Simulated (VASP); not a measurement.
Set up this calculation in VASP 6.6.1, as the native input.

* Task: single point
* Functional: PBE
* Potentials or basis: VASP PAW PBE potentials, release 64 (Ga_d, N)
* Cutoff: 600 eV
* k mesh: 12 × 12 × 12
* Occupations: gaussian, width 0.02 eV
* Spin: no spin polarisation
* Dipole correction: no
* Further INCAR settings: ALGO = Normal; EDIFF = 1e-06; NBANDS = 16

The structure of GaN lies in POSCAR:

```
GaN
1.0
    0.0000000000      2.2742265177      2.2742265177
    2.2742265177      0.0000000000      2.2742265177
    2.2742265177      2.2742265177      0.0000000000
Ga N
1 1
Direct
    0.0000000000      0.0000000000      0.0000000000
    0.7500000000      0.7500000000      0.7500000000
```

These files were run (other wordings do the same):

INCAR

```
ALGO = Normal ; EDIFF = 1E-6
ENCUT = 600 ; GGA = PE
GGA_COMPAT = F ; ISIF = 2
ISMEAR = 0 ; LASPH = T
LCHARG = T ; LELF = T
LREAL = F ; LVHAR = T
LWAVE = F ; NBANDS = 16
NELM = 120 ; PREC = Accurate
SIGMA = 0.02
```

KPOINTS

```
k-points
0
Gamma
  12 12 12
```

Potentials or basis: VASP PAW PBE potentials, release 64 (Ga_d, N).

Launch:

```console
$ cat potpaw_PBE.64/Ga_d/POTCAR potpaw_PBE.64/N/POTCAR > POTCAR
$ mpirun -np 1 vasp_std > vasp.out
```

It gave:

```json
{
  "Pressure": "0.0 GPa",
  "Band gap on the k mesh": "1.55 eV"
}
```

Run time: 37 s on 1 thread of Intel Xeon 8259CL, on a shared host, peak memory 0.18 GiB.
